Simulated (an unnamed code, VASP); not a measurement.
# Rh: VASP beside the unnamed code

INCAR

```
SYSTEM = Rh
PREC = Accurate
ENCUT = 520
EDIFF = 1E-6
ISMEAR = 0
SIGMA = 0.15
LREAL = .FALSE.
LASPH = .TRUE.
NELM = 60
ALGO = Fast
ISIF = 2
LWAVE = .FALSE.
LCHARG = .FALSE.
GGA = PS
NBANDS = 22
```

The input KPOINTS:

```
regular mesh
0
G
  21 21 12
  0 0 0
```

POSCAR

```
Rh
1.0
    2.7250990172      0.0000000000      0.0000000000
   -1.3625495086      2.3600049768      0.0000000000
    0.0000000000      0.0000000000      4.2149106500
Rh
2
Direct
    0.6666666667      0.3333333333      0.7500000000
    0.3333333333      0.6666666667      0.2500000000
```

Input for the unnamed code:

```yaml
crystal:
  lattice:
    - [2.7250990172, 0.0, 0.0]
    - [-1.3625495086, 2.3600049768, 0.0]
    - [0.0, 0.0, 4.21491065]
  atoms:
    - { symbol: Rh, position: [0.6666666667, 0.3333333333, 0.75] }
    - { symbol: Rh, position: [0.3333333333, 0.6666666667, 0.25] }
basis:
  ecutwfc: 420
kpoints:
  mp_grid: { grid: [21, 21, 12] }
hamiltonian:
  xc: pbesol
  pseudopotentials: { kind: paw, paw: { folder: soft_1 } }
scf:
  occupations: { method: gaussian, width: 0.15 }
output:
  forces: true
  stress: true
  eigenvalues: true
```

Alike in both runs: task single point; functional PBEsol; k mesh 21 × 21 × 12; occupations gaussian, width 0.15 eV; no spin polarisation.

```csv
,VASP,unnamed code
version,VASP 6.6.1,unnamed code
potentials or method,"VASP PAW PBE potentials, release 64 (Rh_pv)","scalar-relativistic, plane waves, PAW"
plane-wave cutoff (eV),520,420
valence electrons in the cell,30,34
```

The unnamed code gave:

* gap on the k mesh at the Fermi level (eV): none
* pressure (GPa): 0.9
* traceless stress, the component that is largest in VASP (GPa): 8.10

**Question.** Estimate VASP's values.

**Answer.** gap on the k mesh at the Fermi level (eV): none; pressure (GPa): 0.8; traceless stress, the component that is largest in VASP (GPa): 8.08.

VASP's potentials were made for PBE, not for PBEsol, and the unnamed code warns of the same on its side. A gap of «none» marks a metal or a gap that the smearing closes. With one functional, cell and mesh, what is left measures potentials, basis and numerics. VASP's potentials hold 30 valence electrons a cell and the unnamed code's 34, so a difference there can come from the potentials and not from the codes.

How long it took:

|  | VASP | unnamed code |
| --- | --- | --- |
| wall time | not given | 15 s |
| run on | 1 core | 1 thread |
| processor | AMD EPYC 7571 | Arm Neoverse N1 |
| launch command | `mpirun -np 1 vasp_std > vasp.out` | `dft run input.yaml --threads 1 --pin off --max-ram 2048MiB --backend cpu --events-out ev --progress --plain --runs-dir out` |

Each time is that of a single run on a shared host, so it is rough. A time includes anything else that the run computed. The unnamed code was a development build. These times show the scale of the cost.
